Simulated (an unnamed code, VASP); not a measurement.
Y: VASP beside the unnamed code

Contents of INCAR:

```
PREC = Accurate ; ENCUT = 520
EDIFF = 1E-6 ; ISMEAR = 1
SIGMA = 0.2 ; LREAL = F
LASPH = T ; NELM = 60
ALGO = Normal ; ISIF = 2
LWAVE = F ; LCHARG = F
GGA = PE ; NBANDS = 18
```

Contents of KPOINTS:

```
Automatic mesh
0
Gamma
  10 10 6
```

The input POSCAR:

```
Y
1.0
    3.6535431712      0.0000000000      0.0000000000
   -1.8267715856      3.1640612001      0.0000000000
    0.0000000000      0.0000000000      5.6988610241
Y
2
Direct
    0.3333333333      0.6666666667      0.2500000000
    0.6666666667      0.3333333333      0.7500000000
```

Input for the unnamed code:

```yaml
crystal:
  lattice:
    - [3.6535431712, 0.0, 0.0]
    - [-1.8267715856, 3.1640612001, 0.0]
    - [0.0, 0.0, 5.6988610241]
  atoms:
    - { symbol: "Y", position: [0.3333333333, 0.6666666667, 0.25] }
    - { symbol: "Y", position: [0.6666666667, 0.3333333333, 0.75] }
hamiltonian:
  xc: pbe
  pseudopotentials:
    kind: paw
    paw:
      "Y": "pseudopotentials/Y.paw"
basis:
  ecutwfc: 420
  fft_grid_basis: typed
kpoints:
  mp_grid: { grid: [10, 10, 6], shift: [0, 0, 0] }
magnetization:
  spin_polarized: false
scf:
  occupations: { method: methfessel_paxton, width: 0.2 }
  lower_state_search: "off"
output:
  stress: true
  write_density: true
  write_potential: true
  elf: true
  volumetric_format: npy
```

Alike in both runs: task single point; functional PBE; k mesh 10 × 10 × 6; occupations methfessel-paxton of order 1, width 0.2 eV; no spin polarisation.

```csv
,VASP,unnamed code
version,VASP 6.6.1,unnamed code
potentials or method,"VASP PAW PBE potentials, release 64 (Y_sv)","plane waves (420 eV) with PAW, scalar-relativistic"
plane-wave cutoff (eV),520,420
valence electrons in the cell,22,22
```

```csv
,VASP,unnamed code,unnamed code less VASP
pressure (GPa),-0.3,-0.1,+0.11
"traceless stress, the component that is largest in VASP (GPa)",-0.30,-0.30,-0.003
```

The functional is the same, so the differences come from potentials, cutoffs and numerics.

How long it took:

- unnamed code: 5.3 s of wall time on 1 thread of an Intel Xeon Platinum 8259CL (Skylake/Cascade Lake), started by `dft run input.yaml --threads 1 --pin off --max-ram 3584MiB --backend cpu --events-out ev --progress --plain --runs-dir out`.

Each time is that of a single run on a shared host, so it is rough. A time includes anything else that the run computed. The unnamed code was a development build. These times show the scale of the cost.
